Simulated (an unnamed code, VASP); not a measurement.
# ZrBr in VASP and in the unnamed code

```
Zr Br
1.0
     1.76907    1.02137    9.35700
    -1.76907    1.02137    9.35700
     0.00000   -2.04274    9.35700
Zr Br
2 2
Direct
  0.20920 0.20920 0.20920
  0.79080 0.79080 0.79080
  0.39170 0.39170 0.39170
  0.60830 0.60830 0.60830
```

Change from the starting cell: equal xx and yy strain of +1 %, crystal datasets.

Alike in both runs: task electric field gradients; functional LDA; k mesh 10 × 10 × 10; occupations fermi-dirac, width 0.02 eV; no spin polarisation.

```csv
,VASP,unnamed code
version,VASP 6.6.1,unnamed code
potentials or method,"VASP PAW LDA potentials, release 64 (Zr_sv, Br), cutoff 520 eV","all-electron PAW with datasets made for the crystal, scalar-relativistic"
```

|  | VASP | unnamed code | unnamed code less VASP |
| --- | --- | --- | --- |
| pressure (GPa) | -4.4 | -4.6 | -0.11 |
| traceless stress, the component that is largest in VASP (GPa) | 0.31 | 0.28 | -0.023 |
| rms of the force components (eV/Å) | 0.200 | 0.202 | +0.0025 |
| size of Vzz on the site where it differs most (V/Å²) | 17.8 | 14.0 | -3.85 |

LDA's correlation is that of Perdew and Zunger in VASP and of Perdew and Wang (1992) in the unnamed code. Atom by atom the forces differ by 0.007 eV/Å (rms over components). The unnamed code ran all-electron here, and VASP with PAW potentials.

Time and hardware:

|  | VASP | unnamed code |
| --- | --- | --- |
| wall time | not given | 48 s |
| run on | 1 core | 1 thread |
| processor | Intel Xeon Platinum 8488C (Sapphire Rapids) | Arm Neoverse V1 |
| launch command | `mpirun -np 1 vasp_std > vasp.out` | `dft run input.yaml --threads 1 --pin off --max-ram 4096MiB --backend cpu --events-out ev --progress --plain --runs-dir out` |

Each run was timed once on a shared host, so it is rough. A time includes anything else that the run computed. The unnamed code was a development build. These times show the scale of the cost.
